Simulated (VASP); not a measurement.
# SiC (F-43m) in VASP: further runs, part 3 of 3

VASP 6.6.1. Earlier steps stand in the parts before.

## 5. Relaxation of cell and atoms, b88 exchange, pbe correlation

Contents of INCAR:

```
SYSTEM = SiC
PREC = Accurate
ENCUT = 600
EDIFF = 1E-7
ISMEAR = -1
SIGMA = 0.05
LREAL = .False.
LASPH = .True.
NELM = 120
ALGO = Normal
ISIF = 3
LWAVE = .False.
LCHARG = .False.
GGA = LIBXC
LIBXC1 = GGA_X_B88
LIBXC2 = GGA_C_PBE
IBRION = 2
NSW = 60
EDIFFG = -0.01
GGA_COMPAT = .False.
NELMIN = 4
```

Contents of KPOINTS:

```
Automatic mesh
0
Gamma
  10 10 10
  0 0 0
```

Contents of POSCAR:

```
SiC
1.0
    0.0000000000      2.1790000000      2.1790000000
    2.1790000000      0.0000000000      2.1790000000
    2.1790000000      2.1790000000      0.0000000000
Si C
1 1
Direct
    0.0000000000      0.0000000000      0.0000000000
    0.7500000000      0.7500000000      0.7500000000
```

Potentials or basis: VASP PAW PBE potentials, release 64 (Si, C).

Launch:

```console
$ cat potpaw_PBE.64/Si/POTCAR potpaw_PBE.64/C/POTCAR > POTCAR
$ mpirun -np 1 vasp_std > vasp.out
```

OUTCAR:

```text
SYSTEM = SiC
   PREC = Accurate
   ENCUT = 600
   EDIFF = 1E-7
   ISMEAR = -1
   LREAL = .False.
   LASPH = .True.
   NELM = 120
   ISIF = 3
   GGA = LIBXC
   IBRION = 2
   NSW = 60
   EDIFFG = -0.01
   NELMIN = 4

 ion  position               nearest neighbor table
   1  0.000  0.000  0.000-   2 1.89   2 1.89   2 1.89   2 1.89
   2  0.750  0.750  0.750-   1 1.89   1 1.89   1 1.89   1 1.89

  LATTYP: Found a face centered cubic cell.
 ALAT       =     4.3580000000

  Lattice vectors:

 A1 = (   0.0000000000,   2.1790000000,   2.1790000000)
 A2 = (   2.1790000000,   0.0000000000,   2.1790000000)
 A3 = (   2.1790000000,   2.1790000000,   0.0000000000)

Analysis of symmetry for initial positions (statically):
=====================================================================
 Subroutine PRICEL returns:
 Original cell was already a primitive cell.

 Routine SETGRP: Setting up the symmetry group for a
 face centered cubic supercell.

 Subroutine GETGRP returns: Found 24 space group operations
 (whereof 24 operations were pure point group operations)
 out of a pool of 48 trial point group operations.

The static configuration has the point symmetry T_d .

Analysis of symmetry for dynamics (positions and initial velocities):
=====================================================================
 Subroutine PRICEL returns:
 Original cell was already a primitive cell.

 Routine SETGRP: Setting up the symmetry group for a
 face centered cubic supercell.

 Subroutine GETGRP returns: Found 24 space group operations
 (whereof 24 operations were pure point group operations)
 out of a pool of 48 trial point group operations.

The dynamic configuration has the point symmetry T_d .

 Subroutine INISYM returns: Found 24 space group operations
 (whereof 24 operations are pure point group operations),
 and found     1 'primitive' translations

[... 125 lines left out ...]
 conjugate gradient relaxation of ions
 non-spin polarized calculation
  energy-cutoff  :      600.00
  volume of cell :       20.69
 maximum number of plane-waves:       701
 NGX is ok and might be reduce to    28

--------------------------------------- Ionic step        1  -------------------------------------------

 number of electron       8.0000000 magnetization

 Free energy of the ion-electron system (eV)
  ---------------------------------------------------
  ext. energy  EPLUGINS =         0.00000000
  ---------------------------------------------------
  free energy    TOTEN  =       -14.85982383 eV

  energy without entropy =      -14.85982381  energy(sigma->0) =      -14.85982382

------------------------ aborting loop because EDIFF is reached ----------------------------------------

  FORCE on cell =-STRESS in cart. coord.  units (eV):
  Direction    XX          YY          ZZ          XY          YZ          ZX
  --------------------------------------------------------------------------------------
  -------------------------------------------------------------------------------------
  Total        0.4139938      0.4139938      0.4139938      0.0000000     -0.0000000      0.0000000
  in kB       32.0555151     32.0555151     32.0555151      0.0000000     -0.0000000      0.0000000
  external PRESSURE =      32.0555151 kB  Pullay stress =       0.0000000 kB
[... 59 lines left out ...]
--------------------------------------- Ionic step        3  -------------------------------------------

 number of electron       8.0000000 magnetization

 Free energy of the ion-electron system (eV)
  ---------------------------------------------------
  ext. energy  EPLUGINS =         0.00000000
  ---------------------------------------------------
  free energy    TOTEN  =       -14.86283653 eV

  energy without entropy =      -14.86283651  energy(sigma->0) =      -14.86283652

 E-fermi :   8.6264     XC(G=0): -11.3146

 val. band max:        7.9186367344   @ k =   0.0000   0.0000   0.0000
 cond. band min:       9.2953861004   @ k =   0.5000   0.5000   0.0000
 fundamental gap:      1.3767493659
 Fermi energy:         8.6263574621

 k-point     1 :       0.0000    0.0000    0.0000
  band No.  band energies     occupation
      1      -7.3661      2.00000
      2       7.9186      2.00000
      3       7.9186      2.00000
      4       7.9186      2.00000
      5      13.9716      0.00000
      6      15.1353      0.00000
      7      15.1353      0.00000
      8      15.1353      0.00000
[... 243 lines left out ...]
 k-point    24 :       0.4000    0.3000    0.0000
  band No.  band energies     occupation
      1      -4.2672      2.00000
      2       2.3580      2.00000
      3       4.8015      2.00000
      4       5.3210      2.00000
      5      10.7843      0.00000
      6      13.4911      0.00000
      7      19.3837      0.00000
      8      19.7154      0.00000

 [... further k-points ...]

------------------------ aborting loop because EDIFF is reached ----------------------------------------

  FORCE on cell =-STRESS in cart. coord.  units (eV):
  Direction    XX          YY          ZZ          XY          YZ          ZX
  --------------------------------------------------------------------------------------
  -------------------------------------------------------------------------------------
  Total        0.0002699      0.0002699      0.0002699     -0.0000000      0.0000000      0.0000000
  in kB        0.0205922      0.0205922      0.0205922     -0.0000000      0.0000000      0.0000000
  external PRESSURE =       0.0205922 kB  Pullay stress =       0.0000000 kB
[... 17 lines left out ...]
  FREE ENERGIE OF THE ION-ELECTRON SYSTEM (eV)
  ---------------------------------------------------
  free  energy   TOTEN  =       -14.8628365253 eV

  energy  without entropy=      -14.8628365112  energy(sigma->0) =      -14.86283652

 reached required accuracy - stopping structural energy minimisation
```

Run time: 26 s. Hardware: 1 thread of Intel Xeon Platinum 8488C (Sapphire Rapids), shared host; peak memory 0.15 GiB.

What came out:

- Free energy: -14.8628 eV
- Relaxed volume: 10.50 Å³/atom
- Relaxed cell: a = 3.097 Å, b = 3.097 Å, c = 3.097 Å, α = 60.00°, β = 60.00°, γ = 60.00°
- Space group after relaxing (to 0.1 Å): F-43m (No. 216)
- Energy gained by relaxing: 1.5 meV/atom
- Ionic steps: 3
- Pressure after relaxing: 0.0 GPa
- Band gap on the k mesh: 1.38 eV (least direct gap 4.53 eV)

The path:
| step | energy change (eV) | largest force (eV/Å) | pressure (GPa) | volume (Å³) |
| --- | --- | --- | --- | --- |
| 1 | 0.0000 | 0.0000 | 3.21 | 20.69 |
| 2 | 0.0001 | 0.0000 | -3.11 | 21.32 |
| 3 | -0.0030 | 0.0000 | 0.00 | 21.00 |

Final structure:
```xyz
2
Lattice="0.0000 2.1897 2.1897 2.1897 0.0000 2.1897 2.1897 2.1897 0.0000" Properties=species:S:1:pos:R:3 pbc="T T T"
Si    0.0000    0.0000    0.0000
C     3.2845    3.2845    3.2845
```

Caveat: the PAW data sets were made with another functional, which shifts forces and pressure a little. Zero-point motion and thermal expansion aren't in these numbers.

## 6. Overview

```csv
task,level,cell,gap on the mesh (eV),pressure (GPa)
relaxation of cell and atoms,PBEsol,"relaxed to 20 GPa from a = 3.082 Å, angles 60.0°, 2 atoms",1.16,19.9
relaxation of cell and atoms,PBEsol,"relaxed to 30 GPa from a = 3.082 Å, angles 60.0°, 2 atoms",1.13,30.0
single point,"b88 exchange, pbe correlation","a = 3.098 Å, angles 60.0°, 2 atoms",1.38,-0.2
relaxation of cell and atoms,"b88 exchange, pbe correlation","relaxed from a = 3.082 Å, angles 60.0°, 2 atoms",1.38,0.0
```

Alike in all rows: potentials or basis VASP PAW PBE potentials, release 64 (Si, C); no spin polarisation; k mesh 10 × 10 × 10; cutoff (eV) 600; smearing fermi-dirac 0.05 eV.

Caveats: the PAW data sets were made with another functional, which shifts forces and pressure a little; the cell is relaxed towards a set pressure, so the run minimises the enthalpy, not the energy (at least some runs).

Total energies depend on the potentials used, so only differences within one code and one set of settings carry meaning.

## 7. How close it comes

Step 4. Against the measured gap of SiC, 2.4 eV (indirect; quoted in “Insight into the structural, elastic and electronic properties of a new orthorhombic 6O-SiC polytype”, 2020, pmc:7200658), the calculated 1.38 eV is off by -1.02 eV. The value is that of b88 exchange, pbe correlation on a finite k mesh, which can miss the band edges, without temperature or zero-point motion.
